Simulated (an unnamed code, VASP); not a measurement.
One calculation of HfB, two programs

```xyz
2
Lattice="1.7109 0.9878 2.7870 -1.7109 0.9878 2.7870 0.0000 -1.9756 2.7870" Properties=species:S:1:pos:R:3 pbc="T T T"
Hf    0.0000    0.0000    4.1804
B     0.0000    0.0000    0.0000
```

Alike in both runs: functional PBE; k mesh 6 × 6 × 6; occupations gaussian, width 0.1 eV; no spin polarisation.

The unnamed code relaxed the structure, and its values are those at the end. VASP's run is a single point on that final structure, the one shown.

```csv
,VASP,unnamed code
version,VASP 6.6.1,unnamed code
potentials or method,"VASP PAW PBE potentials, release 64 (Hf_pv, B), cutoff 520 eV","scalar-relativistic, plane waves, PAW"
valence electrons in the cell,13,29
```

```csv
,VASP,unnamed code,unnamed code less VASP
gap on the k mesh at the Fermi level (eV),none,none,-
pressure (GPa),0.1,0.0,-0.10
```

A gap of «none» marks a metal or a gap that the smearing closes. VASP's potentials hold 13 valence electrons a cell and the unnamed code's 29, so a difference there can come from the potentials and not from the codes.

The k mesh is coarse, so the values compare programs but aren't converged. Neither program's run includes spin-orbit coupling.

Cost of the runs:

|  | unnamed code | VASP |
| --- | --- | --- |
| wall time | 18 s | not given |
| run on | 1 thread | 1 core |
| processor | Arm Neoverse V2 | AMD EPYC 9R45 (Zen 5) |
| launch command | `dft run input.yaml --threads 1 --pin off --max-ram 2560MiB --backend cpu --events-out ev --progress --plain --runs-dir out` | `mpirun -np 1 vasp_std > vasp.out` |

Each time is that of a single run on a shared host, so it is rough. The unnamed code's time covers its whole relaxation, of 10 steps. The unnamed code was a development build. These times show the scale of the cost.
